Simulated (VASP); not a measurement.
# MgO (Fm-3m) in VASP: single point with PBE0

Aim: the single point of MgO with PBE0.

Program: VASP 6.6.1. These are calculated values, not measurements. Logs are shortened: lines on timing, memory, paths and dates and some standing lists are left out, and cuts for length are marked.

## 1. The cell of the first run

Symmetry: Fm-3m, No. 225, cubic system. The conventional cell has a = 4.212 Å, b = 4.212 Å, c = 4.212 Å, α = 90.00°, β = 90.00°, γ = 90.00°. Mg (site symmetry m-3m) has 6 O at 2.11 Å within 2.8 Å. O (site symmetry m-3m) has 6 Mg at 2.11 Å within 2.8 Å.

## 2. Single point, PBE0

POSCAR

```
MgO
1.0
    4.2120000000      0.0000000000      0.0000000000
    0.0000000000      4.2120000000      0.0000000000
    0.0000000000      0.0000000000      4.2120000000
Mg O
4 4
Direct
    0.0000000000      0.0000000000      0.0000000000
    0.0000000000      0.5000000000      0.5000000000
    0.5000000000      0.0000000000      0.5000000000
    0.5000000000      0.5000000000      0.0000000000
    0.5000000000      0.0000000000      0.0000000000
    0.5000000000      0.5000000000      0.5000000000
    0.0000000000      0.0000000000      0.5000000000
    0.0000000000      0.5000000000      0.0000000000
```

INCAR.step1

```
PREC = Accurate ; ENCUT = 520
EDIFF = 1E-5 ; ISMEAR = -1
SIGMA = 0.02 ; LREAL = False
LASPH = True ; NELM = 120
ALGO = Normal ; ISIF = 2
LWAVE = True ; LCHARG = False
GGA = PE ; NBANDS = 26
GGA_COMPAT = False
```

INCAR.step2

```
PREC = Accurate ; ENCUT = 520
EDIFF = 1E-6 ; ISMEAR = -1
SIGMA = 0.02 ; LREAL = False
LASPH = True ; NELM = 120
ALGO = Normal ; ISIF = 2
LWAVE = False ; LCHARG = False
GGA = PE ; LHFCALC = True
AEXX = 0.25 ; PRECFOCK = Normal
ISTART = 1 ; NBANDS = 26
GGA_COMPAT = False
```

KPOINTS

```
Automatic mesh
0
Gamma
  2 2 2
```

Potentials or basis: VASP PAW PBE potentials, release 64 (Mg, O).

Launch:

```sh
$ cat potpaw_PBE.64/Mg/POTCAR potpaw_PBE.64/O/POTCAR > POTCAR
$ cp INCAR.step1 INCAR
$ mpirun -np 1 vasp_std > vasp.out
$ cp INCAR.step2 INCAR
$ mpirun -np 1 vasp_std > vasp.out
```

OUTCAR:

```text
PREC = Accurate
   ENCUT = 520
   EDIFF = 1E-6
   ISMEAR = -1
   LREAL = False
   LASPH = True
   NELM = 120
   ISIF = 2
   GGA = PE
   LHFCALC = True
   AEXX = 0.25
   PRECFOCK = Normal
   ISTART = 1

 ion  position               nearest neighbor table
   1  0.000  0.000  0.000-   5 2.11   7 2.11   8 2.11   7 2.11   8 2.11   5 2.11   2 2.98   3 2.98
                             2 2.98   2 2.98   4 2.98   3 2.98   2 2.98   3 2.98   4 2.98   4 2.98
   2  0.000  0.500  0.500-   6 2.11   7 2.11   8 2.11   8 2.11   7 2.11   6 2.11   1 2.98   4 2.98
                             1 2.98   1 2.98   3 2.98   3 2.98   1 2.98   3 2.98   4 2.98   4 2.98
   3  0.500  0.000  0.500-   5 2.11   6 2.11   7 2.11   5 2.11   6 2.11   7 2.11   1 2.98   4 2.98
                             1 2.98   2 2.98   4 2.98   2 2.98   4 2.98   1 2.98   2 2.98   4 2.98
   4  0.500  0.500  0.000-   5 2.11   6 2.11   8 2.11   6 2.11   5 2.11   8 2.11   2 2.98   3 2.98
                             1 2.98   1 2.98   3 2.98   2 2.98   3 2.98   1 2.98   2 2.98   3 2.98
   5  0.500  0.000  0.000-   1 2.11   3 2.11   4 2.11   3 2.11   4 2.11   1 2.11
   6  0.500  0.500  0.500-   2 2.11   3 2.11   4 2.11   4 2.11   3 2.11   2 2.11
   7  0.000  0.000  0.500-   1 2.11   2 2.11   3 2.11   1 2.11   2 2.11   3 2.11
   8  0.000  0.500  0.000-   1 2.11   2 2.11   4 2.11   2 2.11   1 2.11   4 2.11

  LATTYP: Found a simple cubic cell.
 ALAT       =     4.2120000000

  Lattice vectors:

 A1 = (   4.2120000000,   0.0000000000,   0.0000000000)
 A2 = (   0.0000000000,   4.2120000000,   0.0000000000)
 A3 = (   0.0000000000,   0.0000000000,   4.2120000000)

Analysis of symmetry for initial positions (statically):
=====================================================================
 Subroutine PRICEL returns following result:

  LATTYP: Found a face centered cubic cell.
 ALAT       =     4.2120000000

  Lattice vectors:

 A1 = (   2.1060000000,  -2.1060000000,   0.0000000000)
 A2 = (   2.1060000000,   0.0000000000,   2.1060000000)
 A3 = (   0.0000000000,  -2.1060000000,   2.1060000000)

   4 primitive cells build up your supercell.

 Routine SETGRP: Setting up the symmetry group for a
 simple cubic supercell.

 Subroutine GETGRP returns: Found 48 space group operations
 (whereof 48 operations were pure point group operations)
 out of a pool of 48 trial point group operations.

The static configuration has the point symmetry O_h .

Analysis of symmetry for dynamics (positions and initial velocities):
=====================================================================
 Subroutine PRICEL returns following result:

  LATTYP: Found a face centered cubic cell.
 ALAT       =     4.2120000000

  Lattice vectors:

 A1 = (   2.1060000000,  -2.1060000000,   0.0000000000)
 A2 = (   2.1060000000,   0.0000000000,   2.1060000000)
 A3 = (   0.0000000000,  -2.1060000000,   2.1060000000)

   4 primitive cells build up your supercell.

 Routine SETGRP: Setting up the symmetry group for a
 simple cubic supercell.

 Subroutine GETGRP returns: Found 48 space group operations
 (whereof 48 operations were pure point group operations)
 out of a pool of 48 trial point group operations.

The dynamic configuration has the point symmetry O_h .

 Subroutine INISYM returns: Found 48 space group operations
 (whereof 48 operations are pure point group operations),
 and found     4 'primitive' translations

----------------------------------------------------------------------------------------

                                     Primitive cell

  volume of cell :      18.6812

  direct lattice vectors                    reciprocal lattice vectors
     2.106000000 -2.106000000  0.000000000     0.237416904 -0.237416904 -0.237416904
     2.106000000  0.000000000  2.106000000     0.237416904  0.237416904  0.237416904
     0.000000000 -2.106000000  2.106000000    -0.237416904 -0.237416904  0.237416904

  length of vectors
     2.978333762  2.978333762  2.978333762     0.411218140  0.411218140  0.411218140

  position of ions in fractional coordinates (direct lattice)
     0.000000000  0.000000000  0.000000000
     0.500000000  0.500000000  0.500000000

  ion indices of the primitive-cell ions
   primitive index   ion index
                 1           1
                 2           5

----------------------------------------------------------------------------------------

 KPOINTS: Automatic mesh

Automatic generation of k-mesh.
 Grid dimensions read from file:
 generate k-points for:    2    2    2

 Generating k-lattice:

  Cartesian coordinates                     Fractional coordinates (reciprocal lattice)
     0.118708452  0.000000000  0.000000000     0.500000000  0.000000000  0.000000000
     0.000000000  0.118708452  0.000000000     0.000000000  0.500000000  0.000000000
     0.000000000  0.000000000  0.118708452     0.000000000  0.000000000  0.500000000

  Length of vectors
     0.118708452  0.118708452  0.118708452

  Shift w.r.t. Gamma in fractional coordinates (k-lattice)
     0.000000000  0.000000000  0.000000000

 Subroutine IBZKPT returns following result:
 ===========================================

 Found      4 irreducible k-points:

 Following reciprocal coordinates:
            Coordinates               Weight
  0.000000  0.000000  0.000000      1.000000
  0.500000  0.000000  0.000000      3.000000
  0.500000  0.500000  0.000000      3.000000
  0.500000  0.500000  0.500000      1.000000
   k-points           NKPTS =      4   k-points in BZ     NKDIM =      8   number of bands    NBANDS=     26
   number of dos      NEDOS =    301   number of ions     NIONS =      8
   total plane-waves  NPLWV =  32768
   dimension x,y,z NGX =    32 NGY =   32 NGZ =   32
   dimension x,y,z NGXF=    64 NGYF=   64 NGZF=   64
   ions per type =               4   4
   NGX,Y,Z   is equivalent  to a cutoff of  12.63, 12.63, 12.63 a.u.
   NGXF,Y,Z  is equivalent  to a cutoff of  25.26, 25.26, 25.26 a.u.
 SYSTEM =  unknown system
   PREC   = accura    normal or accurate (medium, high low for compatibility)
   ISTART =      1    job   : 0-new  1-cont  2-samecut
   ICHARG =      0    charge: 1-file 2-atom 10-const
   ISPIN  =      1    spin polarized calculation?
   LNONCOLLINEAR =      F non collinear calculations
   LSORBIT =      F    spin-orbit coupling
   LASPH  =      T    aspherical Exc in radial PAW
   ENCUT  =  520.0 eV  38.22 Ry    6.18 a.u.   7.83  7.83  7.83*2*pi/ulx,y,z
   NELM   =    120;   NELMIN=  2; NELMDL=  0     # of ELM steps
   EDIFF  = 0.1E-05   stopping-criterion for ELM
   LREAL  =      F    real-space projection
   EDIFFG = 0.1E-04   stopping-criterion for IOM
   NSW    =      0    number of steps for IOM
   IBRION =     -1    ionic relax: 0-MD 1-quasi-New 2-CG
   NFREE  =      0    steps in history (QN), initial steepest desc. (CG)
   ISIF   =      2    stress and relaxation
   ISYM   =      3    0-nonsym 1-usesym 2-fastsym
   POTIM  = 0.5000    time-step for ionic-motion
   TEBEG  =    0.0;   TEEND  =   0.0 temperature during run
   PSTRESS=    0.0 pullay stress
   NELECT =      32.0000    total number of electrons
   NUPDOWN=      -1.0000    fix difference up-down
   EMIN   =  10.00;   EMAX   =-10.00  energy-range for DOS
   EFERMI =   0.00;   METHOD = LEGACY
   ISMEAR =    -1;   SIGMA  =   0.02  broadening in eV -4-tet -1-fermi 0-gaus
   EFERMI_NEDOS =   21; number of points for ismear=-14 and -15
   IALGO  =     38    algorithm
   IMIX   =      1    mixing-type and parameters
     AMIX     =   0.40;   BMIX     =  1.00
     AMIX_MAG =   1.60;   BMIX_MAG =  1.00
  volume/ion in A,a.u.               =       9.34        63.03
  Fermi-wavevector in a.u.,A,eV,Ry     =   1.233966  2.331857 20.717205  1.522672
  Thomas-Fermi vector in A             =   2.368675
   LORBIT       =      0    0 simple, 1 ext, 2 COOP (PROOUT), +10 PAW based schemes
   GGA     = PE    functional components
   LHFCALC =     T    Hartree Fock is set to
   PRECFOCK=normal    Normal, Fast or Accurate (Low or Medium for compatibility)
   ENCUT4O =  -1.0   cutoff for four orbital integrals eV
   NKREDX  =     1    reduce k-point grid by
   NKREDY  =     1    reduce k-point grid by
   NKREDZ  =     1    reduce k-point grid by
   AEXX    =    0.2500 exact exchange contribution
   HFSCREEN=    0.0000 screening length (either q_TF or 0.3 A-1)
   HFSCREENC=   0.0000 screening length for correlation (either q_TF or 0.3 A-1)
   ENCUTFOCK=  -1.0 apply spherical cutoff to Coloumb kernel
   IVDW    =     0    specifies the selected vdW correction
   LEPSILON=     F    determine dielectric tensor
   LRPA    =     F    only Hartree local field effects (RPA)
 non-spin polarized calculation
  energy-cutoff  :      520.00
  volume of cell :       74.72
 maximum number of plane-waves:      2040
 NGX is ok and might be reduce to    32

 number of electron      31.9999988 magnetization

 Free energy of the ion-electron system (eV)
  ---------------------------------------------------
  ext. energy  EPLUGINS =         0.00000000
  ---------------------------------------------------
  free energy    TOTEN  =       -59.29502969 eV

  energy without entropy =      -59.29502969  energy(sigma->0) =      -59.29502969

 E-fermi :   1.9692     XC(G=0):  -8.6938

 val. band max:        1.5124502880   @ k =   0.0000   0.0000   0.0000
 cond. band min:       8.7980913235   @ k =   0.0000   0.0000   0.0000
 fundamental gap:      7.2856410355
 Fermi energy:         1.9692202930

 k-point     1 :       0.0000    0.0000    0.0000
  band No.  band energies     occupation
      1     -17.2966      2.00000
      2     -15.6703      2.00000
      3     -15.6703      2.00000
      4     -15.6703      2.00000
      5      -2.8716      2.00000
      6      -2.8716      2.00000
[... 18 lines left out ...]
     25      17.6896      0.00000
     26      17.6896      0.00000

 k-point     2 :       0.5000    0.0000    0.0000
  band No.  band energies     occupation
      1     -16.5057      2.00000
      2     -16.5057      2.00000
      3     -15.6165      2.00000
      4     -15.6165      2.00000
      5      -1.6526      2.00000
      6      -1.6526      2.00000
[... 18 lines left out ...]
     25      16.5421      0.00000
     26      16.5421      0.00000

 k-point     3 :       0.5000    0.5000    0.0000
  band No.  band energies     occupation
      1     -16.0212      2.00000
      2     -16.0212      2.00000
      3     -16.0212      2.00000
      4     -16.0212      2.00000
      5      -2.2030      2.00000
      6      -2.2030      2.00000
[... 18 lines left out ...]
     25      18.4299      0.00000
     26      18.4299      0.00000

 k-point     4 :       0.5000    0.5000    0.5000
  band No.  band energies     occupation
      1     -15.9467      2.00000
      2     -15.9467      2.00000
      3     -15.9467      2.00000
      4     -15.9467      2.00000
      5      -3.4152      2.00000
      6      -3.4152      2.00000
[... 18 lines left out ...]
     25      20.6610      0.00000
     26      20.6610      0.00000

------------------------ aborting loop because EDIFF is reached ----------------------------------------

  FORCE on cell =-STRESS in cart. coord.  units (eV):
  Direction    XX          YY          ZZ          XY          YZ          ZX
  --------------------------------------------------------------------------------------
  -------------------------------------------------------------------------------------
  Total       -0.7872116     -0.7872116     -0.7872116      0.0000000      0.0000000      0.0000000
  in kB      -16.8786225    -16.8786225    -16.8786225      0.0000000      0.0000000      0.0000000
  external PRESSURE =     -16.8786225 kB  Pullay stress =       0.0000000 kB

 VOLUME and BASIS-vectors are now :
 -----------------------------------------------------------------------------
  energy-cutoff  :      520.00
  volume of cell :       74.72
      direct lattice vectors                 reciprocal lattice vectors
     4.212000000  0.000000000  0.000000000     0.237416904  0.000000000  0.000000000
     0.000000000  4.212000000  0.000000000     0.000000000  0.237416904  0.000000000
     0.000000000  0.000000000  4.212000000     0.000000000  0.000000000  0.237416904

 POSITION                                       TOTAL-FORCE (eV/Angst)
 -----------------------------------------------------------------------------------
      0.00000      0.00000      0.00000         0.000000      0.000000     -0.000000
      0.00000      2.10600      2.10600        -0.000000     -0.000000      0.000000
      2.10600      0.00000      2.10600         0.000000      0.000000      0.000000
      2.10600      2.10600      0.00000        -0.000000      0.000000      0.000000
      2.10600      0.00000      0.00000        -0.000000     -0.000000      0.000000
      2.10600      2.10600      2.10600         0.000000     -0.000000     -0.000000
      0.00000      0.00000      2.10600         0.000000      0.000000     -0.000000
      0.00000      2.10600      0.00000        -0.000000     -0.000000      0.000000
 -----------------------------------------------------------------------------------
    total drift:                                0.000000      0.000000      0.000000

  FREE ENERGIE OF THE ION-ELECTRON SYSTEM (eV)
  ---------------------------------------------------
  free  energy   TOTEN  =       -59.2950296913 eV

  energy  without entropy=      -59.2950296913  energy(sigma->0) =      -59.29502969
```

It took 3.2 min on 1 thread of Intel Xeon 8481C, shared host; peak memory 0.19 GiB.

What came out:

- Free energy: -59.2950 eV
- Pressure: -1.7 GPa
- Band gap on the k mesh: 7.29 eV

Levels at points of the mesh, in eV from the valence-band top:
| k point | band 13 | band 14 | band 15 | band 16 | band 17 | band 18 | band 19 | band 20 |
| --- | --- | --- | --- | --- | --- | --- | --- | --- |
| (0.00, 0.00, 0.00) | -1.47 | 0.00 | 0.00 | 0.00 | 7.29 | 11.67 | 11.67 | 11.67 |
| (0.50, 0.00, 0.00) | -0.80 | -0.80 | -0.80 | -0.80 | 10.79 | 10.79 | 13.78 | 13.78 |
| (0.50, 0.50, 0.00) | -0.70 | -0.70 | -0.70 | -0.70 | 12.25 | 12.25 | 12.25 | 12.25 |
| (0.50, 0.50, 0.50) | -0.71 | -0.71 | -0.71 | -0.71 | 10.49 | 10.49 | 10.49 | 10.49 |

Caveat: the k points lie up to 0.75 Å⁻¹ apart; the PAW data sets were made with another functional, which shifts forces and pressure a little.
